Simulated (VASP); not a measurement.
A run of VASP 6.6.1:

The input INCAR:

```
SYSTEM = CaAlSiH
PREC     = Accurate       ! precision mode
ENCUT    = 500            ! plane-wave cutoff, eV
EDIFF    = 1E-6           ! SCF threshold, eV
ISMEAR   = 0              ! smearing method
SIGMA    = 0.03           ! smearing width, eV
LREAL    = .FALSE.        ! projectors in reciprocal space
LASPH    = .TRUE.         ! aspherical terms in the spheres
NELM     = 120            ! most SCF steps
ALGO     = Normal         ! electronic algorithm
ISIF     = 2              ! what is computed and relaxed
LWAVE    = .FALSE.        ! write WAVECAR
LCHARG   = .FALSE.        ! write CHGCAR
NBANDS   = 17             ! bands
GGA_COMPAT= .FALSE.
```

File KPOINTS:

```
regular mesh
0
G
  9 9 8
  0 0 0
```

Contents of POSCAR:

```
CaAlSiH
1.0
    4.0895539121      0.0000000000      0.0000000000
   -2.0447769561      3.5416575780      0.0000000000
    0.0000000000      0.0000000000      4.4575778630
Ca Al Si H
1 1 1 1
Direct
    1.0000000000      0.0000000000     -0.0039397818
    0.6666666667      0.3333333333      0.4597841581
    0.3333333333      0.6666666667      0.5857730806
    0.6666666667      0.3333333333      0.0710681033
```

Potentials or basis: VASP PAW LDA potentials, release 64 (Ca_sv, Al, Si, H).

Launch:

```bash
$ cat potpaw_LDA.64/Ca_sv/POTCAR potpaw_LDA.64/Al/POTCAR potpaw_LDA.64/Si/POTCAR potpaw_LDA.64/H/POTCAR > POTCAR
$ mpirun -np 1 vasp_std > vasp.out
```

Hardware: 1 thread of Intel Xeon 8481C, with other jobs on the host.

Q: Estimate the wall time of this run.

A: It took 45 s on 1 thread of Intel Xeon 8481C, with other jobs on the host, peak memory 0.23 GiB. Counts: scf iterations 12, k points 81.
